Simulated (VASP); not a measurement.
# H (I4/mmm) in VASP: single point with PBE

Aim: the single point of H with PBE.

All numbers are computed with VASP 6.6.1; they aren't measurements. Logs are shortened: lines on timing, memory, paths and dates and some standing lists are left out, and cuts for length are marked.

## (1) The cell of the first run

It takes space group I4/mmm (No. 139, tetragonal). The conventional cell has a = 3.710 Å, b = 3.710 Å, c = 4.571 Å, α = 90.00°, β = 90.00°, γ = 90.00°. Within 1.0 Å of H (site symmetry 4mm) lie 1 H at 0.75 Å.

## (2) Single point, PBE

INCAR reads:

```
PREC     = Accurate       # precision mode
ENCUT    = 520            # plane-wave cutoff, eV
EDIFF    = 1E-6           # SCF threshold, eV
ISMEAR   = 0              # smearing method
SIGMA    = 0.01           # smearing width, eV
LREAL    = Auto         
LASPH    = True           # aspherical terms in the spheres
NELM     = 100            # most SCF steps
ALGO     = Normal         # electronic algorithm
ISIF     = 2              # what is computed and relaxed
LWAVE    = False          # write WAVECAR
LCHARG   = False          # write CHGCAR
GGA      = PE             # functional
NBANDS   = 38             # bands
```

KPOINTS reads:

```
Automatic mesh
0
Gamma
  2 2 2
  0.5 0.5 0.5
```

POSCAR reads:

```
H
1.0
   -7.4194710012      0.0000000000     -4.5711276508
    7.4194710012      0.0000000000     -4.5711276508
    0.0000000000     -7.4194710012      4.5711276508
H
32
Direct
    0.2910544648      0.0410544648      0.7500000000
    0.2910544648      0.2910544648      0.5000000000
    0.0410544648      0.2910544648      0.7500000000
    0.2910544648      0.5410544648      0.2500000000
    0.2910544648      0.7910544648      0.0000000000
    0.0410544648      0.5410544648      0.5000000000
    0.0410544648      0.7910544648      0.2500000000
    0.0410544648      0.0410544648      0.0000000000
    0.7910544648      0.5410544648      0.7500000000
    0.7910544648      0.7910544648      0.5000000000
    0.7910544648      0.0410544648      0.2500000000
    0.7910544648      0.2910544648      0.0000000000
    0.5410544648      0.7910544648      0.7500000000
    0.5410544648      0.0410544648      0.5000000000
    0.5410544648      0.2910544648      0.2500000000
    0.5410544648      0.5410544648      0.0000000000
    0.7089455352      0.4589455352      0.7500000000
    0.7089455352      0.7089455352      0.5000000000
    0.4589455352      0.7089455352      0.7500000000
    0.7089455352      0.9589455352      0.2500000000
    0.7089455352      0.2089455352      0.0000000000
    0.4589455352      0.9589455352      0.5000000000
    0.4589455352      0.2089455352      0.2500000000
    0.4589455352      0.4589455352      0.0000000000
    0.2089455352      0.9589455352      0.7500000000
    0.2089455352      0.2089455352      0.5000000000
    0.2089455352      0.4589455352      0.2500000000
    0.2089455352      0.7089455352      0.0000000000
    0.9589455352      0.2089455352      0.7500000000
    0.9589455352      0.4589455352      0.5000000000
    0.9589455352      0.7089455352      0.2500000000
    0.9589455352      0.9589455352      0.0000000000
```

Potentials or basis: VASP PAW PBE potentials, release 64 (H).

Started as:

```sh
$ cat potpaw_PBE.64/H/POTCAR > POTCAR
$ mpirun -np 1 vasp_std > vasp.out
```

OUTCAR:

```text
PREC = Accurate
   ENCUT = 520
   EDIFF = 1E-6
   ISMEAR = 0
   LREAL = Auto
   LASPH = True
   NELM = 100
   ISIF = 2
   GGA = PE

 ion  position               nearest neighbor table
   1  0.291  0.041  0.750-  25 0.75
   2  0.291  0.291  0.500-  26 0.75
   3  0.041  0.291  0.750-  29 0.75
   4  0.291  0.541  0.250-  27 0.75
   5  0.291  0.791  0.000-  28 0.75
   6  0.041  0.541  0.500-  30 0.75
[... 24 lines left out ...]
  31  0.959  0.709  0.250-   7 0.75
  32  0.959  0.959  0.000-   8 0.75

  LATTYP: Found a body centered tetragonal cell.
 ALAT       =    10.4927165155
 C/A-ratio  =     0.8712953684

  Lattice vectors:

 A1 = (  -7.4194710012,   0.0000000000,  -4.5711276508)
 A2 = (   7.4194710012,   0.0000000000,  -4.5711276508)
 A3 = (   0.0000000000,  -7.4194710012,   4.5711276508)

Analysis of symmetry for initial positions (statically):
=====================================================================
 Subroutine PRICEL returns following result:

  LATTYP: Found a body centered tetragonal cell.
 ALAT       =     3.7097355006
 C/A-ratio  =     1.2321977268

  Lattice vectors:

 A1 = (   1.8548677503,   1.8548677503,  -2.2855638254)
 A2 = (  -1.8548677503,  -1.8548677503,  -2.2855638254)
 A3 = (  -1.8548677503,   1.8548677503,   2.2855638254)

  16 primitive cells build up your supercell.

 Routine SETGRP: Setting up the symmetry group for a
 body centered tetragonal supercell.

 Subroutine GETGRP returns: Found 16 space group operations
 (whereof 16 operations were pure point group operations)
 out of a pool of 16 trial point group operations.

The static configuration has the point symmetry D_4h.

Analysis of symmetry for dynamics (positions and initial velocities):
=====================================================================
 Subroutine PRICEL returns following result:

  LATTYP: Found a body centered tetragonal cell.
 ALAT       =     3.7097355006
 C/A-ratio  =     1.2321977268

  Lattice vectors:

 A1 = (   1.8548677503,   1.8548677503,  -2.2855638254)
 A2 = (  -1.8548677503,  -1.8548677503,  -2.2855638254)
 A3 = (  -1.8548677503,   1.8548677503,   2.2855638254)

  16 primitive cells build up your supercell.

 Routine SETGRP: Setting up the symmetry group for a
 body centered tetragonal supercell.

 Subroutine GETGRP returns: Found 16 space group operations
 (whereof 16 operations were pure point group operations)
 out of a pool of 16 trial point group operations.

The dynamic configuration has the point symmetry D_4h.

 Subroutine INISYM returns: Found 16 space group operations
 (whereof 16 operations are pure point group operations),
 and found    16 'primitive' translations

----------------------------------------------------------------------------------------

                                     Primitive cell

  volume of cell :      31.4542

  direct lattice vectors                    reciprocal lattice vectors
     1.854867750  1.854867750 -2.285563825     0.000000000  0.269560997 -0.218764400
    -1.854867750 -1.854867750 -2.285563825    -0.269560997  0.000000000 -0.218764400
    -1.854867750  1.854867750  2.285563825    -0.269560997  0.269560997  0.000000000

  length of vectors
     3.479205476  3.479205476  3.479205476     0.347161337  0.347161337  0.381216818

  position of ions in fractional coordinates (direct lattice)
     0.082108930  0.082108930  0.000000000
     0.917891070  0.917891070  1.000000000

  ion indices of the primitive-cell ions
   primitive index   ion index
                 1           1
                 2          25

----------------------------------------------------------------------------------------

 KPOINTS: Automatic mesh

Automatic generation of k-mesh.
 Grid dimensions read from file:
 generate k-points for:    2    2    2

 Generating k-lattice:

  Cartesian coordinates                     Fractional coordinates (reciprocal lattice)
    -0.033695125 -0.033695125 -0.054691100     0.500000000  0.000000000 -0.000000000
     0.033695125 -0.033695125 -0.054691100     0.000000000  0.500000000 -0.000000000
     0.000000000 -0.067390249  0.000000000     0.000000000  0.000000000  0.500000000

  Length of vectors
     0.072538537  0.072538537  0.067390249

  Shift w.r.t. Gamma in fractional coordinates (k-lattice)
     0.500000000  0.500000000  0.500000000

 Subroutine IBZKPT returns following result:
 ===========================================

 Found      3 irreducible k-points:

 Following reciprocal coordinates:
            Coordinates               Weight
  0.250000  0.250000  0.250000      2.000000
 -0.250000  0.250000  0.250000      4.000000
 -0.250000 -0.250000  0.250000      2.000000
   k-points           NKPTS =      3   k-points in BZ     NKDIM =      3   number of bands    NBANDS=     38
   number of dos      NEDOS =    301   number of ions     NIONS =     32
   total plane-waves  NPLWV = 343000
   dimension x,y,z NGX =    70 NGY =   70 NGZ =   70
   dimension x,y,z NGXF=   140 NGYF=  140 NGZF=  140
   ions per type =              32
   NGX,Y,Z   is equivalent  to a cutoff of  13.35, 13.35, 13.35 a.u.
   NGXF,Y,Z  is equivalent  to a cutoff of  26.71, 26.71, 26.71 a.u.
 SYSTEM =  unknown system
   PREC   = accura    normal or accurate (medium, high low for compatibility)
   ISTART =      0    job   : 0-new  1-cont  2-samecut
   ICHARG =      2    charge: 1-file 2-atom 10-const
   ISPIN  =      1    spin polarized calculation?
   LNONCOLLINEAR =      F non collinear calculations
   LSORBIT =      F    spin-orbit coupling
   LASPH  =      T    aspherical Exc in radial PAW
   ENCUT  =  520.0 eV  38.22 Ry    6.18 a.u.  16.20 16.20 16.20*2*pi/ulx,y,z
   NELM   =    100;   NELMIN=  2; NELMDL= -5     # of ELM steps
   EDIFF  = 0.1E-05   stopping-criterion for ELM
   LREAL  =      T    real-space projection
   EDIFFG = 0.1E-04   stopping-criterion for IOM
   NSW    =      0    number of steps for IOM
   IBRION =     -1    ionic relax: 0-MD 1-quasi-New 2-CG
   NFREE  =      0    steps in history (QN), initial steepest desc. (CG)
   ISIF   =      2    stress and relaxation
   ISYM   =      2    0-nonsym 1-usesym 2-fastsym
   POTIM  = 0.5000    time-step for ionic-motion
   TEBEG  =    0.0;   TEEND  =   0.0 temperature during run
   PSTRESS=    0.0 pullay stress
   NELECT =      32.0000    total number of electrons
   NUPDOWN=      -1.0000    fix difference up-down
   EMIN   =  10.00;   EMAX   =-10.00  energy-range for DOS
   EFERMI =   0.00;   METHOD = LEGACY
   ISMEAR =     0;   SIGMA  =   0.01  broadening in eV -4-tet -1-fermi 0-gaus
   EFERMI_NEDOS =   21; number of points for ismear=-14 and -15
   IALGO  =     38    algorithm
   IMIX   =      4    mixing-type and parameters
     AMIX     =   0.40;   BMIX     =  1.00
     AMIX_MAG =   1.60;   BMIX_MAG =  1.00
  volume/ion in A,a.u.               =      15.73       106.13
  Fermi-wavevector in a.u.,A,eV,Ry     =   0.653419  1.234783  5.809094  0.426956
  Thomas-Fermi vector in A             =   1.723653
   LORBIT       =      0    0 simple, 1 ext, 2 COOP (PROOUT), +10 PAW based schemes
   GGA     = PE    functional components
   LHFCALC =     F    Hartree Fock is set to
   AEXX    =    0.0000 exact exchange contribution
   IVDW    =     0    specifies the selected vdW correction
   LEPSILON=     F    determine dielectric tensor
   LRPA    =     F    only Hartree local field effects (RPA)
 non-spin polarized calculation
 Gauss-broadening in eV      SIGMA  =   0.01
  energy-cutoff  :      520.00
  volume of cell :      503.27
 maximum number of plane-waves:     13593
 NGX is ok and might be reduce to    70

 number of electron      31.9999987 magnetization

 Free energy of the ion-electron system (eV)
  ---------------------------------------------------
  ext. energy  EPLUGINS =         0.00000000
  ---------------------------------------------------
  free energy    TOTEN  =      -108.63690918 eV

  energy without entropy =     -108.63690918  energy(sigma->0) =     -108.63690918

 E-fermi :  -8.8160     XC(G=0):  -4.6577

 val. band max:       -8.8749076381   @ k =  -0.2500   0.2500   0.2500
 cond. band min:       0.7100864241   @ k =  -0.2500   0.2500   0.2500
 fundamental gap:      9.5849940622
 Fermi energy:        -8.8159581637

 k-point     1 :       0.2500    0.2500    0.2500
  band No.  band energies     occupation
      1      -9.8089      2.00000
      2      -9.8089      2.00000
      3      -9.8089      2.00000
      4      -9.8089      2.00000
      5      -9.2425      2.00000
      6      -9.2425      2.00000
[... 20 lines left out ...]
     27       1.5748      0.00000
     28       1.5748      0.00000

 k-point     2 :      -0.2500    0.2500    0.2500
  band No.  band energies     occupation
      1     -10.0993      2.00000
      2      -9.6363      2.00000
      3      -9.6363      2.00000
      4      -9.4819      2.00000
      5      -9.4819      2.00000
      6      -9.3445      2.00000
[... 20 lines left out ...]
     27       2.2731      0.00000
     28       2.3573      0.00000

 k-point     3 :      -0.2500   -0.2500    0.2500
  band No.  band energies     occupation
      1     -10.0422      2.00000
      2      -9.6119      2.00000
      3      -9.6119      2.00000
      4      -9.6119      2.00000
      5      -9.6119      2.00000
      6      -9.3403      2.00000
[... 20 lines left out ...]
     27       1.6999      0.00000
     28       1.6999      0.00000
 [bands above 28 left out]

------------------------ aborting loop because EDIFF is reached ----------------------------------------

  FORCE on cell =-STRESS in cart. coord.  units (eV):
  Direction    XX          YY          ZZ          XY          YZ          ZX
  --------------------------------------------------------------------------------------
  -------------------------------------------------------------------------------------
  Total       -0.4081803     -0.4081803     -0.5977414      0.0000000      0.0000000      0.0000000
  in kB       -1.2994613     -1.2994613     -1.9029384      0.0000000      0.0000000      0.0000000
  external PRESSURE =      -1.5006204 kB  Pullay stress =       0.0000000 kB

 VOLUME and BASIS-vectors are now :
 -----------------------------------------------------------------------------
  energy-cutoff  :      520.00
  volume of cell :      503.27
      direct lattice vectors                 reciprocal lattice vectors
    -7.419471001  0.000000000 -4.571127651    -0.067390249 -0.067390249 -0.109382200
     7.419471001  0.000000000 -4.571127651     0.067390249 -0.067390249 -0.109382200
     0.000000000 -7.419471001  4.571127651     0.000000000 -0.134780498  0.000000000

 POSITION                                       TOTAL-FORCE (eV/Angst)
 -----------------------------------------------------------------------------------
     -1.85487     -5.56460      1.91023         0.000000     -0.000000      0.008945
      0.00000     -3.70974     -0.37533         0.000000      0.000000      0.008945
      1.85487     -5.56460      1.91023         0.000000      0.000000      0.008945
      1.85487     -1.85487     -2.66089         0.000000      0.000000      0.008945
      3.70974      0.00000     -4.94646         0.000000      0.000000      0.008945
      3.70974     -3.70974     -0.37533         0.000000     -0.000000      0.008945
[... 24 lines left out ...]
     -1.85487     -1.85487     -6.48136         0.000000      0.000000     -0.008945
      0.00000      0.00000     -8.76692         0.000000     -0.000000     -0.008945
 -----------------------------------------------------------------------------------
    total drift:                                0.000000      0.000000     -0.000000

  FREE ENERGIE OF THE ION-ELECTRON SYSTEM (eV)
  ---------------------------------------------------
  free  energy   TOTEN  =      -108.6369091782 eV

  energy  without entropy=     -108.6369091782  energy(sigma->0) =     -108.63690918
```

It took 3.5 min on 1 thread of Intel Xeon Platinum 8375C at 2.90GHz (Ice Lake), shared host; peak memory 0.59 GiB.

Results:

```yaml
Free_energy: -108.6369 eV
Pressure: -0.2 GPa
Largest_force: 0.009 eV/Å
Band_gap_on_the_k_mesh: 9.59 eV
```

Forces on the atoms (eV/Å):
```
H    0.000  0.000  0.009
H    0.000  0.000  0.009
H    0.000  0.000  0.009
H    0.000  0.000  0.009
H    0.000  0.000  0.009
H    0.000  0.000  0.009
H    0.000  0.000  0.009
H    0.000  0.000  0.009
H    0.000  0.000  0.009
H    0.000  0.000  0.009
H    0.000  0.000  0.009
H    0.000  0.000  0.009
H    0.000  0.000  0.009
H    0.000  0.000  0.009
H    0.000  0.000  0.009
H    0.000  0.000  0.009
H    0.000  0.000 -0.009
H    0.000  0.000 -0.009
H    0.000  0.000 -0.009
H    0.000  0.000 -0.009
H    0.000  0.000 -0.009
H    0.000  0.000 -0.009
H    0.000  0.000 -0.009
H    0.000  0.000 -0.009
H    0.000  0.000 -0.009
H    0.000  0.000 -0.009
H    0.000  0.000 -0.009
H    0.000  0.000 -0.009
H    0.000  0.000 -0.009
H    0.000  0.000 -0.009
H    0.000  0.000 -0.009
H    0.000  0.000 -0.009
```

Caveat: this functional lacks dispersion, which holds the molecules together, so the pressure and a relaxed volume are unreliable; a shifted mesh leaves out Γ, where band edges can lie. A k mesh can miss the band edges.
